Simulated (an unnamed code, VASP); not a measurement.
Two plane-wave programs on SiO2

POSCAR

```
SiO2
1.0
   -2.4719631570      2.4719631570      3.6578428214
    2.4719631570     -2.4719631570      3.6578428214
    2.4719631570      2.4719631570     -3.6578428214
Si O
2 4
Direct
    0.0000000000      0.0000000000      0.0000000000
    0.7500000000      0.2500000000      0.5000000000
    0.9733623208      0.6250000000      0.8483623208
    0.3750000000      0.2233623208      0.3483623208
    0.7766376792      0.1250000000      0.1516376792
    0.8750000000      0.0266376792      0.6516376792
```

File INCAR.step1:

```
SYSTEM = SiO2
PREC = Accurate ; ENCUT = 520
EDIFF = 1E-5 ; ISMEAR = 0
SIGMA = 0.01 ; LREAL = .False.
LASPH = .True. ; NELM = 100
ALGO = Normal ; ISIF = 2
LWAVE = .True. ; LCHARG = .False.
GGA = PE ; NBANDS = 25
```

File INCAR.step2:

```
SYSTEM = SiO2
PREC = Accurate ; ENCUT = 520
EDIFF = 1E-6 ; ISMEAR = 0
SIGMA = 0.01 ; LREAL = .False.
LASPH = .True. ; NELM = 100
ALGO = Normal ; ISIF = 2
LWAVE = .False. ; LCHARG = .False.
GGA = PE ; LHFCALC = .True.
AEXX = 0.25 ; PRECFOCK = Fast
ISTART = 1 ; NBANDS = 25
```

KPOINTS

```
Automatic mesh
0
Gamma
  4 4 4
  0 0 0
```

Input for the unnamed code:

```yaml
crystal:
  lattice:
    - [-2.471963157, 2.471963157, 3.6578428214]
    - [2.471963157, -2.471963157, 3.6578428214]
    - [2.471963157, 2.471963157, -3.6578428214]
  atoms:
    - { symbol: Si, position: [0.0, 0.0, 0.0] }
    - { symbol: Si, position: [0.75, 0.25, 0.5] }
    - { symbol: O, position: [0.9733623208, 0.625, 0.8483623208] }
    - { symbol: O, position: [0.375, 0.2233623208, 0.3483623208] }
    - { symbol: O, position: [0.7766376792, 0.125, 0.1516376792] }
    - { symbol: O, position: [0.875, 0.0266376792, 0.6516376792] }
kpoints:
  mp_grid: { grid: [4, 4, 4] }
  band_path:
    path:
      - [0.0, 0.0, 0.0]
      - [0.0, 0.0, 0.5]
      - [0.25, 0.25, 0.25]
      - [0.0, 0.5, 0.0]
      - [0.5, 0.5, -0.5]
      - [0.3641757614, 0.6358242386, -0.3641757614]
      - [-0.3641757614, 0.3641757614, 0.3641757614]
      - [-0.2283515227, 0.2283515227, 0.5]
      - [0.5, 0.5, -0.2283515227]
    npoints: 1
hamiltonian:
  xc: pbe0
scf:
  occupations: { method: fixed }
  n_extra_bands: 5
output:
  forces: true
  stress: true
  eigenvalues: true
```

Alike in both runs: task single point; functional PBE0; k mesh 4 × 4 × 4; no spin polarisation.

|  | VASP | unnamed code |
| --- | --- | --- |
| version | VASP 6.6.1 | unnamed code |
| potentials or method | VASP PAW PBE potentials, release 64 (Si, O) | plane waves, PAW |
| plane-wave cutoff (eV) | 520 | 420 |
| occupations | gaussian, width 0.01 eV | fixed |
| valence electrons in the cell | 32 | 32 |

|  | VASP | unnamed code | unnamed code less VASP |
| --- | --- | --- | --- |
| gap on the k mesh at the Fermi level (eV) | 8.50 | 8.49 | -0.008 |
| pressure (GPa) | -0.2 | -0.1 | +0.06 |
| rms of the force components (eV/Å) | 0.039 | 0.032 | -0.0068 |

Atom by atom the forces differ by 0.007 eV/Å (rms over components). The unnamed code's warnings: stress exchange threshold loose, stress scf threshold loose.

The k mesh is coarse, so the values compare programs but aren't converged.

Run times:

- unnamed code: 16 s of wall time on 1 NVIDIA H100 GPU, with 2 threads of an AMD EPYC 7R13 (Zen 3).

Each run was timed once on a host shared with other jobs, which can slow it. A time includes anything else that the run computed. The unnamed code was a development build.
